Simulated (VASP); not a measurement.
Wanted: the native input for a VASP 6.6.1 run.

```yaml
Task: single point
Functional: r2SCAN
Potentials_or_basis: VASP PAW PBE potentials, release 64 (B, N)
Cutoff: 660 eV
k_mesh: 15 × 15 × 15
Occupations: fermi-dirac, width 0.08 eV
Spin: no spin polarisation
Dipole_correction: no
Further_INCAR_settings: ALGO = Normal; EDIFF = 1e-06; NBANDS = 11
```

The system is BN (zincblende type).

```xyz
2
Lattice="0.0000 1.7295 1.7295 1.7295 0.0000 1.7295 1.7295 1.7295 0.0000" Properties=species:S:1:pos:R:3 pbc="T T T"
B     0.0000    0.0000    0.0000
N     0.8648    0.8648    0.8648
```

The input as run:

POSCAR

```
BN
1.0
    0.0000000000      1.7295114027      1.7295114027
    1.7295114027      0.0000000000      1.7295114027
    1.7295114027      1.7295114027      0.0000000000
B N
1 1
Direct
    0.0000000000      0.0000000000      0.0000000000
    0.2500000000      0.2500000000      0.2500000000
```

INCAR.step1

```
SYSTEM = BN
PREC     = Accurate       ! precision mode
ENCUT    = 660            ! plane-wave cutoff, eV
ISMEAR   = -1             ! smearing method
SIGMA    = 0.08           ! smearing width, eV
LREAL    = .False.        ! projectors in reciprocal space
LASPH    = .True.         ! aspherical terms in the spheres
NELM     = 120            ! most SCF steps
NBANDS   = 11             ! bands
GGA      = PE             ! functional
ALGO     = Normal         ! electronic algorithm
EDIFF    = 1E-5           ! SCF threshold, eV
LWAVE    = .True.         ! write WAVECAR
LCHARG   = .False.        ! write CHGCAR
GGA_COMPAT= .False.
```

INCAR.step2

```
SYSTEM = BN
PREC     = Accurate       ! precision mode
ENCUT    = 660            ! plane-wave cutoff, eV
EDIFF    = 1E-6           ! SCF threshold, eV
ISMEAR   = -1             ! smearing method
SIGMA    = 0.08           ! smearing width, eV
LREAL    = .False.        ! projectors in reciprocal space
LASPH    = .True.         ! aspherical terms in the spheres
NELM     = 120            ! most SCF steps
ALGO     = Normal         ! electronic algorithm
ISIF     = 2              ! what is computed and relaxed
LWAVE    = .False.        ! write WAVECAR
LCHARG   = .False.        ! write CHGCAR
METAGGA  = R2SCAN         ! meta-GGA
LMIXTAU  = .True.       
NBANDS   = 11             ! bands
ISTART   = 1            
GGA_COMPAT= .False.
```

KPOINTS

```
Automatic mesh
0
Gamma
  15 15 15
  0 0 0
```

Potentials or basis: VASP PAW PBE potentials, release 64 (B, N).

The run is started by

```sh
$ cat potpaw_PBE.64/B/POTCAR potpaw_PBE.64/N/POTCAR > POTCAR
$ cp INCAR.step1 INCAR
$ mpirun -np 1 vasp_std > vasp.out
$ cp INCAR.step2 INCAR
$ mpirun -np 1 vasp_std > vasp.out
```

It gave:

- Pressure: 64.9 GPa
- Band gap on the k mesh: 5.19 eV (least direct gap 10.18 eV)

Caveat: the cell stands under pressure; the PAW data sets were made with another functional, which shifts forces and pressure a little; an odd mesh through Γ misses points on the zone boundary, where band edges can lie.

It took 56 s on 1 thread of Intel(R) Xeon(R) Processor (Emerald Rapids), with other jobs on the host, peak memory 0.14 GiB.
